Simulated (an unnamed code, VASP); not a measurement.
# Two plane-wave programs on KMgF3

The input POSCAR:

```
KMgF3
1.0
    3.9242219515      0.0000000000      0.0000000000
    0.0000000000      3.9242219515      0.0000000000
    0.0000000000      0.0000000000      3.9242219515
K Mg F
1 1 3
Direct
    0.5000000000      0.5000000000      0.5000000000
    0.0000000000      0.0000000000      0.0000000000
    0.5000000000      0.0000000000      0.0000000000
    0.0000000000      0.5000000000      0.0000000000
    0.0000000000      0.0000000000      0.5000000000
```

File INCAR.step1:

```
ALGO = Normal
EDIFF = 1E-5
ENCUT = 520
GGA = PE
ISIF = 2
ISMEAR = 0
LASPH = T
LCHARG = F
LREAL = F
LWAVE = T
NBANDS = 24
NELM = 100
PREC = Accurate
SIGMA = 0.01
```

INCAR.step2

```
ALGO = Normal
EDIFF = 1E-6
ENCUT = 520
GGA = PE
HFSCREEN = 0.2079
ISIF = 2
ISMEAR = 0
ISTART = 1
LASPH = T
LCHARG = F
LHFCALC = T
LREAL = F
LWAVE = F
NBANDS = 24
NELM = 100
PREC = Accurate
PRECFOCK = Fast
SIGMA = 0.01
```

The input KPOINTS:

```
k-points
0
Gamma
  4 4 4
```

Input for the unnamed code:

```yaml
crystal:
  lattice:
    - [3.9242219515, 0.0, 0.0]
    - [0.0, 3.9242219515, 0.0]
    - [0.0, 0.0, 3.9242219515]
  atoms:
    - { symbol: K, position: [0.5, 0.5, 0.5] }
    - { symbol: Mg, position: [0.0, 0.0, 0.0] }
    - { symbol: F, position: [0.5, 0.0, 0.0] }
    - { symbol: F, position: [0.0, 0.5, 0.0] }
    - { symbol: F, position: [0.0, 0.0, 0.5] }
scf:
  occupations: { method: fixed }
output:
  forces: true
  stress: true
  eigenvalues: true
  write_density: true
  write_potential: true
  elf: true
  volumetric_format: npy
hamiltonian:
  xc: hse06
basis:
  ecutwfc: 560
kpoints:
  mp_grid: { grid: [4, 4, 4] }
```

Alike in both runs: task single point; functional HSE06; k mesh 4 × 4 × 4; no spin polarisation.

|  | VASP | unnamed code |
| --- | --- | --- |
| version | VASP 6.6.1 | unnamed code |
| potentials or method | VASP PAW PBE potentials, release 64 (K_sv, Mg, F) | scalar-relativistic, plane waves, PAW |
| plane-wave cutoff (eV) | 520 | 560 |
| occupations | gaussian, width 0.01 eV | fixed |
| valence electrons in the cell | 32 | 40 |

|  | VASP | unnamed code | unnamed code less VASP |
| --- | --- | --- | --- |
| gap on the k mesh at the Fermi level (eV) | 9.92 | 9.96 | +0.042 |
| least direct gap on the mesh (eV) | 10.22 | 10.27 | +0.041 |
| pressure (GPa) | 5.1 | 5.1 | +0.06 |

VASP's potentials hold 32 valence electrons a cell and the unnamed code's 40, so a difference there can come from the potentials and not from the codes. The unnamed code's warnings: stress exchange threshold loose, stress scf threshold loose.

Time and hardware:

- unnamed code: 14 s of wall time on 2 threads of an Arm Neoverse V2, started by `dft run input.yaml --threads 2 --pin off --max-ram 6144MiB --backend cpu --events-out ev --progress --plain --runs-dir out`.

Each run was timed once on a shared host, so it is rough. A run may also have computed things that aren't shown. The unnamed code was a development build.
